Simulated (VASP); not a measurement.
# MnSn2 (I4/mcm) in VASP: notebook

Runs on MnSn2. Level: PBEsol. Tasks: single point.

Program: VASP 6.6.1. These are calculated values, not measurements. Logs are shortened: lines on timing, memory, paths and dates and some standing lists are left out, and cuts for length are marked.

### Step 1. The cell of the first run

It takes space group I4/mcm (No. 140, tetragonal). Conventional cell: a = 6.646 Å, b = 6.646 Å, c = 5.425 Å, α = 90.00°, β = 90.00°, γ = 90.00°. Mn (site symmetry 422) has 2 Mn at 2.71 Å and 8 Sn at 2.84 Å within 3.6 Å. Sn (site symmetry m2m) has 4 Mn at 2.84 Å and 11 Sn at 2.99 to 3.54 Å within 3.7 Å.

### Step 2. Single point, PBEsol

INCAR

```
PREC = Accurate
ENCUT = 520
EDIFF = 1E-6
ISMEAR = 0
SIGMA = 0.1
LREAL = F
LASPH = T
NELM = 80
ALGO = Fast
ISIF = 2
LWAVE = F
LCHARG = F
GGA = PS
NBANDS = 50
```

KPOINTS

```
Automatic mesh
0
Gamma
  8 8 8
```

POSCAR

```
MnSn2
1.0
   -3.3230000000      3.3230000000      2.7125000000
    3.3230000000     -3.3230000000      2.7125000000
    3.3230000000      3.3230000000     -2.7125000000
Mn Sn
2 4
Direct
    0.7500000000      0.7500000000      0.0000000000
    0.2500000000      0.2500000000      0.0000000000
    0.1590000000      0.6590000000      0.8180000000
    0.6590000000      0.8410000000      0.5000000000
    0.8410000000      0.3410000000      0.1820000000
    0.3410000000      0.1590000000      0.5000000000
```

Potentials or basis: VASP PAW PBE potentials, release 64 (Mn_pv, Sn_d).

Started as:

```
cat potpaw_PBE.64/Mn_pv/POTCAR potpaw_PBE.64/Sn_d/POTCAR > POTCAR
mpirun -np 1 vasp_std > vasp.out
```

OUTCAR:

```text
PREC = Accurate
   ENCUT = 520
   EDIFF = 1E-6
   ISMEAR = 0
   LREAL = F
   LASPH = T
   NELM = 80
   ISIF = 2
   GGA = PS

 ion  position               nearest neighbor table
   1  0.750  0.750  0.000-   2 2.71   2 2.71   6 2.84   3 2.84   4 2.84   5 2.84   4 2.84   6 2.84
                             3 2.84   5 2.84
   2  0.250  0.250  0.000-   1 2.71   1 2.71   5 2.84   3 2.84   5 2.84   6 2.84   6 2.84   3 2.84
                             4 2.84   4 2.84
   3  0.159  0.659  0.818-   1 2.84   2 2.84   1 2.84   2 2.84   5 2.99   5 3.21   5 3.21   6 3.44
                             4 3.44   4 3.44   6 3.44   6 3.54   4 3.54   4 3.54   6 3.54
   4  0.659  0.841  0.500-   2 2.84   1 2.84   1 2.84   2 2.84   6 2.99   6 3.21   6 3.21   3 3.44
                             5 3.44   3 3.44   5 3.44   5 3.54   5 3.54   3 3.54   3 3.54
   5  0.841  0.341  0.182-   1 2.84   2 2.84   1 2.84   2 2.84   3 2.99   3 3.21   3 3.21   4 3.44
                             6 3.44   6 3.44   4 3.44   4 3.54   6 3.54   6 3.54   4 3.54
   6  0.341  0.159  0.500-   1 2.84   2 2.84   2 2.84   1 2.84   4 2.99   4 3.21   4 3.21   3 3.44
                             5 3.44   3 3.44   5 3.44   5 3.54   5 3.54   3 3.54   3 3.54

  LATTYP: Found a body centered tetragonal cell.
 ALAT       =     6.6460000000
 C/A-ratio  =     0.8162804695

  Lattice vectors:

 A1 = (  -3.3230000000,   3.3230000000,   2.7125000000)
 A2 = (   3.3230000000,  -3.3230000000,   2.7125000000)
 A3 = (   3.3230000000,   3.3230000000,  -2.7125000000)

Analysis of symmetry for initial positions (statically):
=====================================================================
 Subroutine PRICEL returns:
 Original cell was already a primitive cell.

 Routine SETGRP: Setting up the symmetry group for a
 body centered tetragonal supercell.

 Subroutine GETGRP returns: Found 16 space group operations
 (whereof  8 operations were pure point group operations)
 out of a pool of 16 trial point group operations.

The static configuration has the point symmetry C_4h.
 The point group associated with its full space group is D_4h.

Analysis of symmetry for dynamics (positions and initial velocities):
=====================================================================
 Subroutine PRICEL returns:
 Original cell was already a primitive cell.

 Routine SETGRP: Setting up the symmetry group for a
 body centered tetragonal supercell.

 Subroutine GETGRP returns: Found 16 space group operations
 (whereof  8 operations were pure point group operations)
 out of a pool of 16 trial point group operations.

The dynamic configuration has the point symmetry C_4h.
 The point group associated with its full space group is D_4h.

[... 113 lines left out ...]
   ISYM   =      2    0-nonsym 1-usesym 2-fastsym
   POTIM  = 0.5000    time-step for ionic-motion
   TEBEG  =    0.0;   TEEND  =   0.0 temperature during run
   PSTRESS=    0.0 pullay stress
   NELECT =      82.0000    total number of electrons
   NUPDOWN=      -1.0000    fix difference up-down
   EMIN   =  10.00;   EMAX   =-10.00  energy-range for DOS
   EFERMI =   0.00;   METHOD = LEGACY
   ISMEAR =     0;   SIGMA  =   0.10  broadening in eV -4-tet -1-fermi 0-gaus
   EFERMI_NEDOS =   21; number of points for ismear=-14 and -15
   IALGO  =     68    algorithm
   IMIX   =      4    mixing-type and parameters
     AMIX     =   0.40;   BMIX     =  1.00
     AMIX_MAG =   1.60;   BMIX_MAG =  1.00
  volume/ion in A,a.u.               =      19.97       134.75
  Fermi-wavevector in a.u.,A,eV,Ry     =   1.442722  2.726349 28.319801  2.081447
  Thomas-Fermi vector in A             =   2.561210
   LORBIT       =      0    0 simple, 1 ext, 2 COOP (PROOUT), +10 PAW based schemes
   GGA     = PS    functional components
   LHFCALC =     F    Hartree Fock is set to
   AEXX    =    0.0000 exact exchange contribution
   IVDW    =     0    specifies the selected vdW correction
   LEPSILON=     F    determine dielectric tensor
   LRPA    =     F    only Hartree local field effects (RPA)
 non-spin polarized calculation
 RMM-DIIS sequential band-by-band and
 Gauss-broadening in eV      SIGMA  =   0.10
  energy-cutoff  :      520.00
  volume of cell :      119.81
 maximum number of plane-waves:      3258
   NGX = 21   NGY = 21   NGZ = 21

 number of electron      82.0000050 magnetization

 Free energy of the ion-electron system (eV)
  ---------------------------------------------------
  ext. energy  EPLUGINS =         0.00000000
  ---------------------------------------------------
  free energy    TOTEN  =       -35.66185943 eV

  energy without entropy =      -35.62291384  energy(sigma->0) =      -35.64238664

 E-fermi :   9.2059     XC(G=0): -11.6137

 val. band max:        9.2033334186   @ k =  -0.3750  -0.3750   0.2500
 cond. band min:       9.2084892885   @ k =  -0.3750   0.5000   0.1250
 fundamental gap:      0.0051558699
 Fermi energy:         9.2058846960

 k-point     1 :       0.0000    0.0000    0.0000
  band No.  band energies     occupation
      1     -38.6286      2.00000
      2     -38.4630      2.00000
      3     -38.2349      2.00000
      4     -38.2349      2.00000
      5     -38.2176      2.00000
      6     -38.2176      2.00000
[... 1261 lines left out ...]
     49      13.2869      0.00000
     50      13.7366      0.00000

 [... further k-points ...]

------------------------ aborting loop because EDIFF is reached ----------------------------------------

  FORCE on cell =-STRESS in cart. coord.  units (eV):
  Direction    XX          YY          ZZ          XY          YZ          ZX
  --------------------------------------------------------------------------------------
  -------------------------------------------------------------------------------------
  Total       -6.6863240     -6.6863240     -9.0833613      0.0000000      0.0000000      0.0000000
  in kB      -89.4144229    -89.4144229   -121.4693621      0.0000000      0.0000000      0.0000000
  external PRESSURE =    -100.0994026 kB  Pullay stress =       0.0000000 kB

 VOLUME and BASIS-vectors are now :
 -----------------------------------------------------------------------------
  energy-cutoff  :      520.00
  volume of cell :      119.81
      direct lattice vectors                 reciprocal lattice vectors
    -3.323000000  3.323000000  2.712500000     0.000000000  0.150466446  0.184331797
     3.323000000 -3.323000000  2.712500000     0.150466446  0.000000000  0.184331797
     3.323000000  3.323000000 -2.712500000     0.150466446  0.150466446  0.000000000

 POSITION                                       TOTAL-FORCE (eV/Angst)
 -----------------------------------------------------------------------------------
      0.00000      0.00000      4.06875         0.000000      0.000000      0.000000
      0.00000      0.00000      1.35625         0.000000      0.000000      0.000000
      4.37971      1.05671      0.00000         0.247815      0.247815      0.000000
      2.26629      1.05671      2.71250        -0.247815      0.247815     -0.000000
     -1.05671      2.26629      2.71250        -0.247815     -0.247815     -0.000000
      1.05671      2.26629      0.00000         0.247815     -0.247815     -0.000000
 -----------------------------------------------------------------------------------
    total drift:                               -0.000000     -0.000000      0.000000

  FREE ENERGIE OF THE ION-ELECTRON SYSTEM (eV)
  ---------------------------------------------------
  free  energy   TOTEN  =       -35.6618594292 eV

  energy  without entropy=      -35.6229138423  energy(sigma->0) =      -35.64238664
```

OSZICAR:

```text
N       E                     dE             d eps       ncg     rms          rms(c)
DAV:   1     0.975324704796E+03    0.97532E+03   -0.42119E+04  6160   0.269E+03
DAV:   2     0.107785544609E+03   -0.86754E+03   -0.84723E+03  5900   0.719E+02
DAV:   3    -0.296039857539E+02   -0.13739E+03   -0.13171E+03  6072   0.240E+02
DAV:   4    -0.391323257170E+02   -0.95283E+01   -0.92200E+01  7126   0.642E+01
DAV:   5    -0.394360817737E+02   -0.30376E+00   -0.30244E+00  7118   0.120E+01    0.201E+01
RMM:   6    -0.604099846591E+02   -0.20974E+02   -0.11347E+02  6565   0.455E+01    0.478E+01
RMM:   7    -0.357567202149E+02    0.24653E+02   -0.23404E+01  6982   0.238E+01    0.404E+00
RMM:   8    -0.356878278752E+02    0.68892E-01   -0.11794E+00  7116   0.456E+00    0.221E+00
RMM:   9    -0.356773292734E+02    0.10499E-01   -0.35544E-01  7190   0.217E+00    0.143E+00
RMM:  10    -0.356614525854E+02    0.15877E-01   -0.71106E-02  7418   0.172E+00    0.552E-01
RMM:  11    -0.356615786820E+02   -0.12610E-03   -0.19689E-02  9148   0.687E-01    0.167E-01
RMM:  12    -0.356622224680E+02   -0.64379E-03   -0.37973E-03  8627   0.323E-01    0.230E-01
RMM:  13    -0.356618534564E+02    0.36901E-03   -0.88006E-04  8890   0.164E-01    0.524E-02
RMM:  14    -0.356618551682E+02   -0.17117E-05   -0.35619E-04  8869   0.797E-02    0.246E-02
RMM:  15    -0.356618591035E+02   -0.39353E-05   -0.75107E-05  7445   0.378E-02    0.679E-03
RMM:  16    -0.356618596534E+02   -0.54988E-06   -0.12857E-05  6246   0.171E-02    0.526E-03
RMM:  17    -0.356618594292E+02    0.22415E-06   -0.18459E-06  4109   0.111E-02
   1 F= -.35661859E+02 E0= -.35642387E+02  d E =-.389456E-01
```

stdout:

```text
POSCAR found type information on POSCAR MnSn
 POSCAR found :  2 types and       6 ions
 scaLAPACK will be used
 -----------------------------------------------------------------------------
|                                                                             |
|                                                                             |
|     You enforced a specific xc type in the INCAR file but a different       |
|     I HOPE YOU KNOW WHAT YOU ARE DOING!                                     |
|                                                                             |
 -----------------------------------------------------------------------------

 LDA part: xc-table for (Slater+PW92), standard interpolation
 POSCAR, INCAR and KPOINTS ok, starting setup
 FFT: planning ... GRIDC
 FFT: planning ... GRID_SOFT
 FFT: planning ... GRID
 WAVECAR not read
 entering main loop
WARNING in EDDRMM: call to ZHEGV failed, returncode =   8  4     47
WARNING in EDDRMM: call to ZHEGV failed, returncode =   8  4     48
```

It took 3.9 min on 1 thread of AMD EPYC 9R45 (Zen 5), shared host; peak memory 0.39 GiB.

Results:

```
Free energy            : -35.6619 eV
Pressure               : -10.0 GPa
Largest force          : 0.350 eV/Å
Band gap on the k mesh : zero (bands 41 and 42 overlap by 0.52 eV)
```

Forces on the atoms (eV/Å):
```
Mn   0.000  0.000  0.000
Mn   0.000  0.000  0.000
Sn   0.248  0.248  0.000
Sn  -0.248  0.248  0.000
Sn  -0.248 -0.248  0.000
Sn   0.248 -0.248  0.000
```

Stress tensor (GPa, compression positive):
```
 -8.94   0.00   0.00
  0.00  -8.94   0.00
  0.00   0.00 -12.15
```

Caveat: the cell stands under tension; the PAW data sets were made with another functional, which shifts forces and pressure a little; spin-orbit coupling is left out, which moves the levels of the heavy elements; the run has no spin polarisation. Spin polarisation is off, so any magnetic state and its effect on volume and gap are missing.

### Step 3. Single point, PBEsol, collinear spin, ferromagnetic start

INCAR

```
PREC = Accurate
ENCUT = 500
EDIFF = 1E-6
ISMEAR = 0
SIGMA = 0.1
LREAL = False
LASPH = True
NELM = 200
ALGO = Normal
ISIF = 2
LWAVE = False
LCHARG = False
ISPIN = 2
MAGMOM = 3.37 3.37 -0.02 -0.02 -0.02 -0.02
LORBIT = 11
NUPDOWN = 6.25
LMAXMIX = 4
GGA = PS
NBANDS = 54
GGA_COMPAT = False
KPAR = 4
```

KPOINTS is that of step 2.

POSCAR is that of step 2.

Potentials or basis: VASP PAW PBE potentials, release 64 (Mn_pv, Sn_d).

Started as:

```
cat potpaw_PBE.64/Mn_pv/POTCAR potpaw_PBE.64/Sn_d/POTCAR > POTCAR
mpirun -np 4 vasp_std > vasp.out
```

OUTCAR:

```text
PREC = Accurate
   ENCUT = 500
   EDIFF = 1E-6
   ISMEAR = 0
   LREAL = False
   LASPH = True
   NELM = 200
   ISIF = 2
   ISPIN = 2
   LORBIT = 11
   NUPDOWN = 6.25
   GGA = PS

 ion  position               nearest neighbor table
   1  0.750  0.750  0.000-   2 2.71   2 2.71   6 2.84   3 2.84   4 2.84   5 2.84   4 2.84   6 2.84
                             3 2.84   5 2.84
   2  0.250  0.250  0.000-   1 2.71   1 2.71   5 2.84   3 2.84   5 2.84   6 2.84   6 2.84   3 2.84
                             4 2.84   4 2.84
   3  0.159  0.659  0.818-   1 2.84   2 2.84   1 2.84   2 2.84   5 2.99   5 3.21   5 3.21   6 3.44
                             4 3.44   4 3.44   6 3.44   6 3.54   4 3.54   4 3.54   6 3.54
   4  0.659  0.841  0.500-   2 2.84   1 2.84   1 2.84   2 2.84   6 2.99   6 3.21   6 3.21   3 3.44
                             5 3.44   3 3.44   5 3.44   5 3.54   5 3.54   3 3.54   3 3.54
   5  0.841  0.341  0.182-   1 2.84   2 2.84   1 2.84   2 2.84   3 2.99   3 3.21   3 3.21   4 3.44
[... 2941 lines left out ...]
      4.37971      1.05671      0.00000         0.282309      0.282309     -0.000000
      2.26629      1.05671      2.71250        -0.282309      0.282309      0.000000
     -1.05671      2.26629      2.71250        -0.282309     -0.282309      0.000000
      1.05671      2.26629      0.00000         0.282309     -0.282309      0.000000
 -----------------------------------------------------------------------------------
    total drift:                               -0.000000     -0.000000      0.000000

  FREE ENERGIE OF THE ION-ELECTRON SYSTEM (eV)
  ---------------------------------------------------
  free  energy   TOTEN  =       -36.1799261830 eV

  energy  without entropy=      -36.1494423770  energy(sigma->0) =      -36.16468428

 total charge

# of ion       s       p       d       tot
------------------------------------------
    1        0.282   6.234   5.098  11.615
    2        0.282   6.234   5.098  11.615
    3        1.201   1.094  10.008  12.303
    4        1.201   1.094  10.008  12.303
    5        1.201   1.094  10.008  12.303
    6        1.201   1.094  10.008  12.303
--------------------------------------------------
tot          5.367  16.846  50.229  72.443

 magnetization (x)

# of ion       s       p       d       tot
------------------------------------------
    1        0.022   0.023   3.018   3.062
    2        0.022   0.023   3.018   3.062
    3        0.006  -0.045   0.008  -0.031
    4        0.006  -0.045   0.008  -0.031
    5        0.006  -0.045   0.008  -0.031
    6        0.006  -0.045   0.008  -0.031
--------------------------------------------------
tot          0.066  -0.137   6.068   5.998
```

It took 3.6 min on 4 MPI ranks of AMD EPYC 7R43 (Zen 3), shared host; peak memory 0.6 GiB.

What came out:

```
Free energy                                           : -36.1799 eV
Pressure                                              : -0.6 GPa
Largest force                                         : 0.399 eV/Å
Net moment                                            : 6.25 μB per cell
Site moments                                          : Mn +3.06; Sn -0.03 μB
Valence electrons inside the program's atomic spheres : Mn 11.62; Sn 12.30
```

Forces on the atoms (eV/Å):
```
Mn   0.000  0.000  0.000
Mn   0.000  0.000  0.000
Sn   0.282  0.282  0.000
Sn  -0.282  0.282  0.000
Sn  -0.282 -0.282  0.000
Sn   0.282 -0.282  0.000
```

Caveat: the PAW data sets were made with another functional, which shifts forces and pressure a little; spin-orbit coupling is left out, which moves the levels of the heavy elements; the total moment is fixed, so each spin has its own Fermi level.

### Step 4. Single point, PBEsol, collinear spin, ferromagnetic start

INCAR

```
ALGO = Normal
EDIFF = 1E-6
ENCUT = 500
GGA = PS
GGA_COMPAT = F
ISIF = 2
ISMEAR = 0
ISPIN = 2
KPAR = 4
LASPH = T
LCHARG = T
LMAXMIX = 4
LORBIT = 11
LREAL = F
LVHAR = T
LWAVE = F
MAGMOM = 2.42 2.42 -0.11 -0.11 -0.11 -0.11
NBANDS = 54
NELM = 200
NUPDOWN = 3.75
PREC = Accurate
SIGMA = 0.1
```

KPOINTS

```
k-points
0
Gamma
  8 8 8
```

POSCAR is that of step 3.

Started as:

```
cat potpaw_PBE.64/Mn_pv/POTCAR potpaw_PBE.64/Sn_d/POTCAR > POTCAR
mpirun -np 4 vasp_std > vasp.out
```

It took 5.5 min on 4 MPI ranks of AMD EPYC 7R43 (Zen 3), shared host; peak memory 0.59 GiB.

Results (log left out):

* Free energy: -36.3999 eV
* Pressure: -6.3 GPa
* Largest force: 0.430 eV/Å
* Net moment: 3.75 μB per cell
* Site moments: Mn +2.20; Sn -0.13 μB
* Valence electrons inside the program's atomic spheres: Mn 11.64; Sn 12.28

Forces in eV/Å, atoms in the order of the input:
```
Mn   0.000  0.000  0.000
Mn   0.000  0.000  0.000
Sn   0.304  0.304  0.000
Sn  -0.304  0.304  0.000
Sn  -0.304 -0.304  0.000
Sn   0.304 -0.304  0.000
```

Stress tensor (GPa, compression positive):
```
-6.16  0.00  0.00
 0.00 -6.16  0.00
 0.00  0.00 -6.52
```

Caveat: the cell stands under tension; the PAW data sets were made with another functional, which shifts forces and pressure a little; spin-orbit coupling is left out, which moves the levels of the heavy elements; the total moment is fixed, so each spin has its own Fermi level.

### Step 5. Summary

```tsv
spin	fixed moment (μB)	cutoff (eV)	pressure (GPa)	moment (μB)	largest force (eV/Å)
off	-	520	-10.0	-	0.35
collinear, ferromagnetic start	6.25	500	-0.6	6.25	0.40
collinear, ferromagnetic start	3.75	500	-6.3	3.75	0.43
```

Alike in all rows: task single point; level PBEsol; potentials or basis VASP PAW PBE potentials, release 64 (Mn_pv, Sn_d); cell as given; k mesh 8 × 8 × 8; smearing gaussian 0.1 eV.

Caveats: the PAW data sets were made with another functional, which shifts forces and pressure a little; spin-orbit coupling is left out, which moves the levels of the heavy elements; the cell stands under tension (at least some runs); the total moment is fixed, so each spin has its own Fermi level (at least some runs).

Total energies depend on the potentials used, so only differences within one code and one set of settings carry meaning.
